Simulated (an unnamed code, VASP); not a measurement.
CdO: VASP and the unnamed code over several settings

```
Cd O
1.0
     0.00000    2.33373    2.33373
     2.33373    0.00000    2.33373
     2.33373    2.33373    0.00000
Cd O
1 1
Direct
  0.00000 0.00000 0.00000
  0.50000 0.50000 0.50000
```

Single points on this cell with VASP 6.6.1 and the unnamed code. Each row is one pair of runs. Alike in all rows: spin: off; k mesh: 10 × 10 × 10; smearing: fermi-dirac, width 0.05 eV; the unnamed code's potentials, cutoff: unnamed-code PAW, 420 eV.

```tsv
level	VASP's potentials, cutoff	gap on the k mesh at the Fermi level (eV), VASP	gap on the k mesh at the Fermi level (eV), the unnamed code	pressure (GPa), VASP	pressure (GPa), the unnamed code
LDA	VASP PAW LDA potentials, release 64 (Cd, O), 600 eV	none	?	-1.6	?
PBE+D4	VASP PAW PBE potentials, release 64 (Cd, O), 600 eV	none	none	7.0	5.6
revPBE	VASP PAW PBE potentials, release 64 (Cd, O), 600 eV	none	none	14.2	12.7
BLYP+D3(BJ)	VASP PAW PBE potentials, release 64 (Cd, O), 600 eV	none	none	8.9	7.2
```

Fill in what the unnamed code gave in row 1.

gap on the k mesh at the Fermi level (eV): none; pressure (GPa): -3.3.

VASP's potentials hold 18 valence electrons a cell and the unnamed code's 26, so a difference there can come from the potentials and not from the codes.

A gap of «none» marks a metal or a gap that the smearing closes.

Wall times: revPBE single point in the unnamed code, 0.77 s on 2 threads. Between them, the runs used 1 to 2 threads of various Arm Neoverse and Intel Xeon processors. The hosts were shared with other jobs. The unnamed code was a development build.
